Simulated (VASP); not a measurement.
Set up this calculation in VASP 6.6.1, as the native input.

* Task: single point
* Functional: LDA
* Potentials or basis: VASP PAW LDA potentials, release 64 (Si)
* Cutoff: 400 eV
* k mesh: 6 × 6 × 1
* Occupations: gaussian, width 0.1 eV
* Spin: no spin polarisation
* Dipole correction: yes
* Further INCAR settings: ALGO = Normal; EDIFF = 1e-06; NBANDS = 11; NELMDL = -8

The structure of Si lies in POSCAR:

```
Si
1.0
    3.7674649302      0.0000000000      0.0000000000
   -1.8837324651      3.2627203374      0.0000000000
    0.0000000000      0.0000000000     28.0000000000
Si
2
Direct
    0.3333333333      0.6666666667      0.5079285714
    0.6666666667      0.3333333333      0.4920714286
```

The input as run:

INCAR

```
ALGO = Normal ; DIPOL = 0.5 0.5 0.500
EDIFF = 1E-6 ; ENCUT = 400
GGA_COMPAT = F ; IDIPOL = 3
ISIF = 2 ; ISMEAR = 0
LASPH = T ; LCHARG = F
LDIPOL = T ; LREAL = F
LWAVE = F ; NBANDS = 11
NELM = 120 ; NELMDL = -8
PREC = Accurate ; SIGMA = 0.1
```

KPOINTS

```
k-points
0
Gamma
  6 6 1
```

Potentials or basis: VASP PAW LDA potentials, release 64 (Si).

Launch:

```sh
$ cat potpaw_LDA.64/Si/POTCAR > POTCAR
$ mpirun -np 1 vasp_std > vasp.out
```

It gave:

```yaml
Largest_force: 0.125 eV/Å
Band_gap_on_the_k_mesh: zero (filled and empty bands touch)
```

Wall time 34 s on 1 thread of Intel(R) Xeon(R) Platinum 8259CL CPU @ 2.50GHz (Skylake/Cascade Lake) (shared host), peak memory 0.27 GiB.
